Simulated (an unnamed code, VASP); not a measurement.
One calculation of Al3Cu, two programs

The input INCAR:

```
SYSTEM = Al3Cu
PREC = Accurate ; ENCUT = 520
EDIFF = 1E-7 ; ISMEAR = 0
SIGMA = 0.15 ; LREAL = .FALSE.
LASPH = .TRUE. ; NELM = 60
ALGO = Fast ; ISIF = 2
LWAVE = .FALSE. ; LCHARG = .FALSE.
GGA = PS ; NBANDS = 18
```

Contents of KPOINTS:

```
regular mesh
0
G
  14 14 14
  0 0 0
```

The input POSCAR:

```
Al3Cu
1.0
    3.9070348184      0.2441896761      0.2441896761
    0.2441896761      3.9070348184      0.2441896761
    0.2441896761      0.2441896761      3.9070348184
Al Cu
3 1
Direct
    0.0000000000      0.5000000000      0.5000000000
    0.5000000000      0.0000000000      0.5000000000
    0.5000000000      0.5000000000      0.0000000000
    0.0000000000      0.0000000000      0.0000000000
```

Input for the unnamed code:

```yaml
crystal:
  lattice:
    - [3.9070348184, 0.2441896761, 0.2441896761]
    - [0.2441896761, 3.9070348184, 0.2441896761]
    - [0.2441896761, 0.2441896761, 3.9070348184]
  atoms:
    - { symbol: Al, position: [0.0, 0.5, 0.5] }
    - { symbol: Al, position: [0.5, 0.0, 0.5] }
    - { symbol: Al, position: [0.5, 0.5, 0.0] }
    - { symbol: Cu, position: [0.0, 0.0, 0.0] }
basis:
  ecutwfc: 420
kpoints:
  mp_grid: { grid: [14, 14, 14] }
hamiltonian:
  xc: pbesol
scf:
  occupations: { method: gaussian, width: 0.15 }
output:
  forces: true
  stress: true
  eigenvalues: true
```

Alike in both runs: task single point; functional PBEsol; k mesh 14 × 14 × 14; occupations gaussian, width 0.15 eV; no spin polarisation.

```csv
,VASP,unnamed code
version,VASP 6.6.1,unnamed code
potentials or method,"VASP PAW PBE potentials, release 64 (Al, Cu)","scalar-relativistic, plane waves, PAW"
plane-wave cutoff (eV),520,420
valence electrons in the cell,20,28
```

|  | VASP | unnamed code | unnamed code less VASP |
| --- | --- | --- | --- |
| gap on the k mesh at the Fermi level (eV) | none | none | - |
| pressure (GPa) | 4.0 | 3.7 | -0.27 |
| traceless stress, the component that is largest in VASP (GPa) | -4.54 | -4.47 | +0.075 |

VASP's potentials were made for PBE, not for PBEsol. A gap of «none» marks a metal or a gap that the smearing closes. VASP's potentials hold 20 valence electrons a cell and the unnamed code's 28, so a difference there can come from the potentials and not from the codes. The unnamed code's warnings: level index not settled.

Time and hardware:

|  | unnamed code | VASP |
| --- | --- | --- |
| wall time | 7.8 s | not given |
| run on | 1 thread | 1 core |
| processor | AMD EPYC 9R45 (Zen 5) | Intel Xeon 6975P-C (Granite Rapids) |
| launch command | `dft run input.yaml --threads 1 --pin off --max-ram 2560MiB --backend cpu --events-out ev --progress --plain --runs-dir out` | `mpirun -np 1 vasp_std > vasp.out` |

Each run was timed once on a host shared with other jobs, which can slow it. A run may also have computed things that aren't shown. The unnamed code was a development build.
